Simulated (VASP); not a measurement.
The system is MgTi.

```
Mg Ti
1.0
     2.89434    0.00000    0.00000
    -1.44717    2.50657    0.00000
     0.00000    0.00000    5.25892
Mg Ti
1 1
Direct
  0.00000 0.00000 0.00000
  0.66667 0.33333 0.50000
```

Base run:

- Program: VASP 6.6.1
- Functional: LDA
- Potentials or basis: VASP PAW LDA potentials, release 64 (Mg, Ti_sv)
- Cutoff: 520 eV
- k mesh: 13 × 13 × 6
- Occupations: fermi-dirac, width 0.03 eV
- Spin: collinear spin, zero start
- Starting moments: [0.0, 0.0] μB
- Fixed moment: 0 μB

Its results: pressure -5.5 GPa.

Q: The run is repeated on the same cell with these changes: hubbard terms from none to Ti d U = 1.0 eV. What comes out?

A: Pressure -4.7 GPa.

Caveats: the cell stands under tension; the total moment is fixed, so each spin has its own Fermi level; the U is typed as a test and isn't derived for this compound (at least some runs).

Wall time of the runs with 2 atoms in the input: LDA single point, 72 s; LDA+U single point, 79 s. They ran on one MPI rank of Intel Xeon 8259CL. Launch command: `mpirun -np 1 vasp_std > vasp.out`. Each time covers all that its run computed. The hosts were shared, so the times are rough.
